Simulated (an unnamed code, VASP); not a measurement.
## InGa2N3: VASP beside the unnamed code

```xyz
12
Lattice="4.9531 -2.8564 -0.0001 4.9535 2.8572 -0.0001 -0.0001 -0.0001 5.3355" Properties=species:S:1:pos:R:3 pbc="T T T"
In    4.9533    0.9989    5.2808
In    4.9531   -0.9982    2.6130
Ga    1.6884    0.9339    5.2962
Ga    8.2181    0.9344    5.2960
Ga    8.2180   -0.9332    2.6283
Ga    1.6883   -0.9337    2.6284
N     1.7840    0.8776    1.9151
N     8.1228    0.8781    1.9150
N     8.1224   -0.8770    4.5828
N     1.7836   -0.8775    4.5829
N     4.9534    1.0983    2.1078
N     4.9529   -1.0976    4.7756
```

Change from the starting cell: all atoms moved at random, sigma 0.02 Å a component, cell strained at random, sigma 0.03; relaxed back.

Alike in both runs: functional PBEsol; k mesh 6 × 6 × 6; occupations gaussian, width 0.05 eV; no spin polarisation.

The unnamed code relaxed the structure, and its values are those at the end. VASP's run is a single point on that final structure, the one shown.

|  | VASP | unnamed code |
| --- | --- | --- |
| version | VASP 6.6.1 | unnamed code |
| potentials or method | VASP PAW PBE potentials, release 64 (In_d, Ga_d, N) | scalar-relativistic, plane waves, PAW |
| plane-wave cutoff (eV) | 520 | 420 |
| valence electrons in the cell | 108 | 108 |

```csv
,VASP,unnamed code,unnamed code less VASP
gap on the k mesh at the Fermi level (eV),1.00,1.00,-0.008
least direct gap on the mesh (eV),1.00,1.00,-0.008
pressure (GPa),-0.1,0.0,+0.10
rms of the force components (eV/Å),0.011,0.001,-0.0101
```

VASP's potentials were made for PBE, not for PBEsol.

Time and hardware:

- unnamed code: 7.9 min of wall time on 2 threads of an Arm Neoverse V2, started by `dft run input.yaml --threads 2 --pin off --max-ram 5120MiB --backend cpu --events-out ev --progress --plain --runs-dir out`.

Each run was timed once on a host shared with other jobs, which can slow it. The unnamed code's time covers its whole relaxation, of 7 steps. The unnamed code was a development build.
